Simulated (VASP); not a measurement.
# In3Cu (Pm-3m) in VASP: single point with LDA

Aim: the single point of In3Cu with LDA.

Everything below comes from runs of VASP 6.6.1. Logs are shortened: lines on timing, memory, paths and dates and some standing lists are left out, and cuts for length are marked.

## 1. The cell of the first run

The structure is cubic, space group Pm-3m (No. 221). The conventional cell has a = 4.483 Å, b = 4.483 Å, c = 4.483 Å, α = 90.00°, β = 90.00°, γ = 90.00°. Within 4.2 Å of In (site symmetry 4/mmm) lie 8 In at 3.17 Å and 4 Cu at 3.17 Å. Cu (site symmetry m-3m) has 12 In at 3.17 Å within 4.2 Å.

## 2. Single point, LDA

Input file INCAR:

```
PREC = Accurate
ENCUT = 600
EDIFF = 1E-6
ISMEAR = -1
SIGMA = 0.02
LREAL = F
LASPH = T
NELM = 120
ALGO = Normal
ISIF = 2
LWAVE = F
LCHARG = F
GGA = CA
NBANDS = 33
GGA_COMPAT = F
```

Input file KPOINTS:

```
Automatic mesh
0
Gamma
  7 7 7
```

Input file POSCAR:

```
In3Cu
1.0
    4.4827670000      0.0000000000      0.0000000000
    0.0000000000      4.4827670000      0.0000000000
    0.0000000000      0.0000000000      4.4827670000
In Cu
3 1
Direct
    0.0000000000      0.5000000000      0.5000000000
    0.5000000000      0.0000000000      0.5000000000
    0.5000000000      0.5000000000      0.0000000000
    0.0000000000      0.0000000000      0.0000000000
```

Potentials or basis: VASP PAW LDA potentials, release 64 (In_d, Cu).

Run with:

```
> cat potpaw_LDA.64/In_d/POTCAR potpaw_LDA.64/Cu/POTCAR > POTCAR
> mpirun -np 1 vasp_std > vasp.out
```

OUTCAR:

```text
PREC = Accurate
   ENCUT = 600
   EDIFF = 1E-6
   ISMEAR = -1
   LREAL = F
   LASPH = T
   NELM = 120
   ISIF = 2
   GGA = CA

 ion  position               nearest neighbor table
   1  0.000  0.500  0.500-   2 3.17   3 3.17   4 3.17   3 3.17   4 3.17   2 3.17   4 3.17   4 3.17
                             2 3.17   3 3.17   3 3.17   2 3.17
   2  0.500  0.000  0.500-   1 3.17   3 3.17   4 3.17   3 3.17   4 3.17   1 3.17   3 3.17   3 3.17
                             1 3.17   4 3.17   4 3.17   1 3.17
   3  0.500  0.500  0.000-   1 3.17   2 3.17   4 3.17   1 3.17   2 3.17   2 3.17   4 3.17   2 3.17
                             1 3.17   4 3.17   1 3.17   4 3.17
   4  0.000  0.000  0.000-   1 3.17   2 3.17   3 3.17   1 3.17   2 3.17   1 3.17   3 3.17   1 3.17
                             2 3.17   3 3.17   2 3.17   3 3.17

  LATTYP: Found a simple cubic cell.
 ALAT       =     4.4827670000

  Lattice vectors:

 A1 = (   4.4827670000,   0.0000000000,   0.0000000000)
 A2 = (   0.0000000000,   4.4827670000,   0.0000000000)
 A3 = (   0.0000000000,   0.0000000000,   4.4827670000)

Analysis of symmetry for initial positions (statically):
=====================================================================
 Subroutine PRICEL returns:
 Original cell was already a primitive cell.

 Routine SETGRP: Setting up the symmetry group for a
 simple cubic supercell.

 Subroutine GETGRP returns: Found 48 space group operations
 (whereof 48 operations were pure point group operations)
 out of a pool of 48 trial point group operations.

The static configuration has the point symmetry O_h .

Analysis of symmetry for dynamics (positions and initial velocities):
=====================================================================
 Subroutine PRICEL returns:
 Original cell was already a primitive cell.

 Routine SETGRP: Setting up the symmetry group for a
 simple cubic supercell.

 Subroutine GETGRP returns: Found 48 space group operations
 (whereof 48 operations were pure point group operations)
 out of a pool of 48 trial point group operations.

The dynamic configuration has the point symmetry O_h .

 Subroutine INISYM returns: Found 48 space group operations
 (whereof 48 operations are pure point group operations),
 and found     1 'primitive' translations

----------------------------------------------------------------------------------------

                                     Primitive cell

  volume of cell :      90.0821
[... 87 lines left out ...]
   NELM   =    120;   NELMIN=  2; NELMDL= -5     # of ELM steps
   EDIFF  = 0.1E-05   stopping-criterion for ELM
   LREAL  =      F    real-space projection
   EDIFFG = 0.1E-04   stopping-criterion for IOM
   NSW    =      0    number of steps for IOM
   IBRION =     -1    ionic relax: 0-MD 1-quasi-New 2-CG
   NFREE  =      0    steps in history (QN), initial steepest desc. (CG)
   ISIF   =      2    stress and relaxation
   ISYM   =      2    0-nonsym 1-usesym 2-fastsym
   POTIM  = 0.5000    time-step for ionic-motion
   TEBEG  =    0.0;   TEEND  =   0.0 temperature during run
   PSTRESS=    0.0 pullay stress
   NELECT =      50.0000    total number of electrons
   NUPDOWN=      -1.0000    fix difference up-down
   EMIN   =  10.00;   EMAX   =-10.00  energy-range for DOS
   EFERMI =   0.00;   METHOD = LEGACY
   ISMEAR =    -1;   SIGMA  =   0.02  broadening in eV -4-tet -1-fermi 0-gaus
   EFERMI_NEDOS =   21; number of points for ismear=-14 and -15
   IALGO  =     38    algorithm
   IMIX   =      4    mixing-type and parameters
     AMIX     =   0.40;   BMIX     =  1.00
     AMIX_MAG =   1.60;   BMIX_MAG =  1.00
  volume/ion in A,a.u.               =      22.52       151.98
  Fermi-wavevector in a.u.,A,eV,Ry     =   1.345402  2.542441 24.627987  1.810106
  Thomas-Fermi vector in A             =   2.473318
   LORBIT       =      0    0 simple, 1 ext, 2 COOP (PROOUT), +10 PAW based schemes
   GGA     = CA    functional components
   LHFCALC =     F    Hartree Fock is set to
   AEXX    =    0.0000 exact exchange contribution
   IVDW    =     0    specifies the selected vdW correction
   LEPSILON=     F    determine dielectric tensor
   LRPA    =     F    only Hartree local field effects (RPA)
 non-spin polarized calculation
  energy-cutoff  :      600.00
  volume of cell :       90.08
 maximum number of plane-waves:      3031
 NGX is ok and might be reduce to    36

 number of electron      50.0000053 magnetization

 Free energy of the ion-electron system (eV)
  ---------------------------------------------------
  ext. energy  EPLUGINS =         0.00000000
  ---------------------------------------------------
  free energy    TOTEN  =       -13.47943843 eV

  energy without entropy =      -13.47675937  energy(sigma->0) =      -13.47809890

 E-fermi :   7.1740     XC(G=0): -10.9132

 val. band max:        7.1176174060   @ k =   0.2857   0.2857   0.2857
 cond. band min:       7.1762413355   @ k =   0.4286   0.1429   0.1429
 fundamental gap:      0.0586239295
 Fermi energy:         7.1740212405

 k-point     1 :       0.0000    0.0000    0.0000
  band No.  band energies     occupation
      1      -7.5988      2.00000
      2      -7.5863      2.00000
      3      -7.5863      2.00000
      4      -7.5863      2.00000
      5      -7.3563      2.00000
      6      -7.3563      2.00000
[... 709 lines left out ...]
     32      17.0259      0.00000
     33      17.1216      0.00000

------------------------ aborting loop because EDIFF is reached ----------------------------------------

  FORCE on cell =-STRESS in cart. coord.  units (eV):
  Direction    XX          YY          ZZ          XY          YZ          ZX
  --------------------------------------------------------------------------------------
  -------------------------------------------------------------------------------------
  Total       -2.6094559     -2.6094559     -2.6094559      0.0000000     -0.0000000      0.0000000
  in kB      -46.4111188    -46.4111188    -46.4111188      0.0000000     -0.0000000      0.0000000
  external PRESSURE =     -46.4111188 kB  Pullay stress =       0.0000000 kB

 VOLUME and BASIS-vectors are now :
 -----------------------------------------------------------------------------
  energy-cutoff  :      600.00
  volume of cell :       90.08
      direct lattice vectors                 reciprocal lattice vectors
     4.482767000  0.000000000  0.000000000     0.223076506  0.000000000  0.000000000
     0.000000000  4.482767000  0.000000000     0.000000000  0.223076506  0.000000000
     0.000000000  0.000000000  4.482767000     0.000000000  0.000000000  0.223076506

 POSITION                                       TOTAL-FORCE (eV/Angst)
 -----------------------------------------------------------------------------------
      0.00000      2.24138      2.24138         0.000000      0.000000      0.000000
      2.24138      0.00000      2.24138         0.000000      0.000000      0.000000
      2.24138      2.24138      0.00000         0.000000      0.000000      0.000000
      0.00000      0.00000      0.00000         0.000000      0.000000      0.000000
 -----------------------------------------------------------------------------------
    total drift:                                0.000000      0.000000      0.000000

  FREE ENERGIE OF THE ION-ELECTRON SYSTEM (eV)
  ---------------------------------------------------
  free  energy   TOTEN  =       -13.4794384326 eV

  energy  without entropy=      -13.4767593733  energy(sigma->0) =      -13.47809890
```

OSZICAR:

```text
N       E                     dE             d eps       ncg     rms          rms(c)
DAV:   1     0.492699251812E+03    0.49270E+03   -0.25999E+04  1320   0.246E+03
DAV:   2     0.413069673957E+02   -0.45139E+03   -0.44042E+03  1320   0.506E+02
DAV:   3    -0.121968913295E+02   -0.53504E+02   -0.52178E+02  1524   0.201E+02
DAV:   4    -0.142932465862E+02   -0.20964E+01   -0.20900E+01  1596   0.457E+01
DAV:   5    -0.143932104977E+02   -0.99964E-01   -0.99950E-01  2225   0.901E+00    0.101E+01
DAV:   6    -0.154519688782E+02   -0.10588E+01   -0.21024E+01  1544   0.727E+01    0.853E+00
DAV:   7    -0.135579112329E+02    0.18941E+01   -0.54903E+00  1710   0.382E+01    0.311E+00
DAV:   8    -0.136785373359E+02   -0.12063E+00   -0.23140E+00  1730   0.235E+01    0.378E+00
DAV:   9    -0.134765253774E+02    0.20201E+00   -0.86371E-01  1806   0.151E+01    0.436E-01
DAV:  10    -0.134795407741E+02   -0.30154E-02   -0.49783E-02  1769   0.209E+00    0.331E-01
DAV:  11    -0.134796312606E+02   -0.90487E-04   -0.16940E-03  2199   0.236E-01    0.325E-01
DAV:  12    -0.134795733425E+02    0.57918E-04   -0.47671E-04  1710   0.359E-01    0.943E-01
DAV:  13    -0.134794969753E+02    0.76367E-04   -0.25152E-04  1816   0.217E-01    0.196E-01
DAV:  14    -0.134794475425E+02    0.49433E-04   -0.59950E-05  1681   0.148E-01    0.435E-02
DAV:  15    -0.134794384403E+02    0.91022E-05   -0.31071E-05  1417   0.732E-02    0.150E-02
DAV:  16    -0.134794384326E+02    0.77534E-08   -0.48308E-06  1432   0.280E-02
   1 F= -.13479438E+02 E0= -.13478099E+02  d E =-.267906E-02
```

stdout:

```text
POSCAR found type information on POSCAR InCu
 POSCAR found :  2 types and       4 ions
 scaLAPACK will be used
 LDA part: xc-table for (Slater(with rela. corr.)+CA(PZ))
 , standard interpolation
 POSCAR, INCAR and KPOINTS ok, starting setup
 FFT: planning ... GRIDC
 FFT: planning ... GRID_SOFT
 FFT: planning ... GRID
 WAVECAR not read
 entering main loop
```

Wall time 1.8 min (1 thread of Intel Xeon (Emerald Rapids), shared host); peak memory 0.21 GiB.

What came out:

```yaml
Free_energy: -13.4794 eV
Pressure: -4.6 GPa
Band_gap_on_the_k_mesh: zero (bands 25 and 26 overlap by 3.44 eV)
```

Levels at points of the mesh, in eV from the Fermi level:
| k point | band 23 | band 24 | band 25 | band 26 | band 27 | band 28 |
| --- | --- | --- | --- | --- | --- | --- |
| (0.00, 0.00, 0.00) | -1.72 | -1.72 | -0.71 | -0.71 | 0.64 | 5.10 |

Caveat: the cell stands under tension; spin-orbit coupling is left out, which moves the levels of the heavy elements.

The gap in the log of VASP goes by the Fermi energy; the results here count the filled bands.